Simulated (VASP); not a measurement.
Wanted: the native input for a VASP 6.6.1 run.

| Item | Value |
| --- | --- |
| Task | single point |
| Functional | LDA |
| Potentials or basis | VASP PAW LDA potentials, release 64 (Ti_sv, C_h) |
| Cutoff | 1000 eV |
| k mesh | 9 × 9 × 1 |
| Occupations | gaussian, width 0.1 eV |
| Spin | no spin polarisation |
| Dipole correction | yes |
| Further INCAR settings | ALGO = Normal; EDIFF = 1e-06; NBANDS = 34; NELMDL = -8 |

The structure of Ti4C lies in POSCAR:

```
Ti4C
1.0
    2.8641158382      0.0000000000      0.0000000000
   -1.4320579191      2.4803970752      0.0000000000
    0.0000000000      0.0000000000     22.2412393510
Ti C
4 1
Direct
    0.6666666667      0.3333333333      0.1798460930
    0.3333333334      0.6666666667      0.2818047761
    0.6666666667      0.3333333333      0.3878689313
    0.4951668128      0.9903336256      0.5086726042
    1.1666666666      1.3333333333      0.5481636119
```

The input as run:

INCAR

```
PREC = Accurate
ENCUT = 1000
EDIFF = 1E-6
ISMEAR = 0
SIGMA = 0.1
LREAL = False
LASPH = True
NELM = 120
ALGO = Normal
ISIF = 2
LWAVE = False
LCHARG = False
LDIPOL = True
IDIPOL = 3
DIPOL = 0.5 0.5 0.381
NBANDS = 34
GGA_COMPAT = False
NELMDL = -8
```

KPOINTS

```
regular mesh
0
Gamma
  9 9 1
```

Potentials or basis: VASP PAW LDA potentials, release 64 (Ti_sv, C_h).

The run is started by

```bash
$ cat potpaw_LDA.64/Ti_sv/POTCAR potpaw_LDA.64/C_h/POTCAR > POTCAR
$ mpirun -np 1 vasp_std > vasp.out
```

It gave:

| Item | Value |
| --- | --- |
| Largest force | 0.533 eV/Å |
| Band gap on the k mesh | zero (bands 26 and 27 overlap by 0.68 eV) |

Wall time 15 min on 1 thread of AMD EPYC 7R43 64-Core Processor (Zen 3) (shared host), peak memory 0.52 GiB.
